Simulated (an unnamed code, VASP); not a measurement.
YbSe2 in VASP and in the unnamed code

```
CELL_PARAMETERS angstrom
0.00000 3.34493 3.34493
3.34493 0.00000 3.34493
3.34493 3.34493 0.00000
ATOMIC_POSITIONS crystal
Yb 0.00000 0.00000 0.00000
Se 0.25000 0.25000 0.25000
Se 0.75000 0.75000 0.75000
```

Alike in both runs: task single point; functional PBE; k mesh 10 × 10 × 10; occupations gaussian, width 0.05 eV; collinear spin.

|  | VASP | unnamed code |
| --- | --- | --- |
| version | VASP 6.6.1 | unnamed code |
| potentials or method | VASP PAW PBE potentials, release 64 (Yb, Se) | scalar-relativistic, plane waves, PAW |
| plane-wave cutoff (eV) | 520 | 420 |
| valence electrons in the cell | 36 | 56 |

The unnamed code gave:

- gap on the k mesh at the Fermi level (eV): none
- pressure (GPa): 3.2
- net moment per atom (μB): 0.00

Problem. Estimate VASP's values.

Solution. gap on the k mesh at the Fermi level (eV): none; pressure (GPa): 3.8; net moment per atom (μB): 0.00.

A gap of «none» marks a metal or a gap that the smearing closes. VASP's potentials hold 36 valence electrons a cell and the unnamed code's 56, so a difference there can come from the potentials and not from the codes. The unnamed code's warnings: given moment on shells, seeded moment not kept.

Neither program's run includes spin-orbit coupling.

Time and hardware:

- unnamed code: 16 s of wall time on 2 threads of an Arm Neoverse V1, started by `dft run input.yaml --threads 2 --pin off --max-ram 2662MiB --backend cpu --events-out ev --progress --plain --runs-dir out`.

Each run was timed once on a host shared with other jobs, which can slow it. A time includes anything else that the run computed. The unnamed code was a development build. These times show the scale of the cost.
